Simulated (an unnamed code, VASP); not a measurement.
Ga2O: VASP beside the unnamed code

```
CELL_PARAMETERS angstrom
4.52537 0.00000 0.00000
-2.26269 3.91909 0.00000
0.00000 0.00000 2.76857
ATOMIC_POSITIONS crystal
Ga 0.00000 0.00000 0.50000
Ga 0.33333 0.66667 0.00000
O 0.66667 0.33333 0.50000
```

Change from the starting cell: species swapped into the In2Bi type (P-6m2, No. 187).

Alike in both runs: task relaxation of cell and atoms; functional PBE; k mesh 6 × 6 × 6; occupations gaussian, width 0.1 eV; no spin polarisation.

|  | VASP | unnamed code |
| --- | --- | --- |
| version | VASP 6.6.1 | unnamed code |
| potentials or method | VASP PAW PBE potentials, release 64 (Ga_d, O_h) | scalar-relativistic, plane waves, PAW |
| plane-wave cutoff (eV) | 1340 | 420 |
| valence electrons in the cell | 32 | 32 |

|  | VASP | unnamed code | unnamed code less VASP |
| --- | --- | --- | --- |
| gap on the k mesh at the Fermi level, each at its own relaxed structure (eV) | none | none | - |
| relaxed volume (Å³/atom) | 15.84 | 17.56 | +1.720 |
| relaxed length of the cell vector where the two differ most in proportion (Å) | 4.274 | 5.343 | +1.0694 |

A gap of «none» marks a metal or a gap that the smearing closes. One of these differences is far larger than is usual between the two programs; its cause wasn't traced.

The k mesh is coarse, so the values compare programs but aren't converged.

Cost of the runs:

- unnamed code: 26 s of wall time on 1 thread of an AMD EPYC 9R45 (Zen 5), started by `dft run input.yaml --threads 1 --pin off --max-ram 2560MiB --backend cpu --events-out ev --progress --plain --runs-dir out`.

Each time is that of a single run on a host shared with other jobs, which can slow it. The unnamed code's time covers its whole relaxation, of 30 steps. The unnamed code was a development build. These times show the scale of the cost.
